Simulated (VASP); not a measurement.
Set up this calculation in VASP 6.6.1, as the native input.

- Task: single point
- Functional: PBE
- Dispersion: D3(BJ)
- Potentials or basis: VASP PAW PBE potentials, release 64 (Cd)
- Cutoff: 520 eV
- k mesh: 10 × 10 × 10
- Occupations: fermi-dirac, width 0.05 eV
- Spin: no spin polarisation
- Dipole correction: no
- Further INCAR settings: ALGO = Normal; EDIFF = 1e-07; NBANDS = 12

The structure of Cd lies in POSCAR:

```
Cd
1.0
   -1.7573521350      1.7573521350      1.7573521350
    1.7573521350     -1.7573521350      1.7573521350
    1.7573521350      1.7573521350     -1.7573521350
Cd
1
Direct
    0.0000000000      0.0000000000      0.0000000000
```

This isn't the form of Cd at room conditions, which is hcp.

One way to write it, as run:

INCAR

```
ALGO = Normal
EDIFF = 1E-7
ENCUT = 520
GGA = PE
ISIF = 2
ISMEAR = -1
IVDW = 12
LASPH = True
LCHARG = False
LREAL = False
LWAVE = False
NBANDS = 12
NELM = 60
PREC = Accurate
SIGMA = 0.05
```

KPOINTS

```
k-points
0
Gamma
  10 10 10
```

Potentials or basis: VASP PAW PBE potentials, release 64 (Cd).

Launch:

```bash
$ cat potpaw_PBE.64/Cd/POTCAR > POTCAR
$ mpirun -np 1 vasp_std > vasp.out
```

It gave:

- Pressure: 0.3 GPa
- Band gap on the k mesh: zero (bands 6 and 7 overlap by 4.34 eV)
- Dispersion energy per atom: -0.440 eV

Wall time 5.2 s on 1 thread of Intel(R) Xeon(R) Platinum 8488C (Sapphire Rapids) (shared host), peak memory 0.15 GiB.
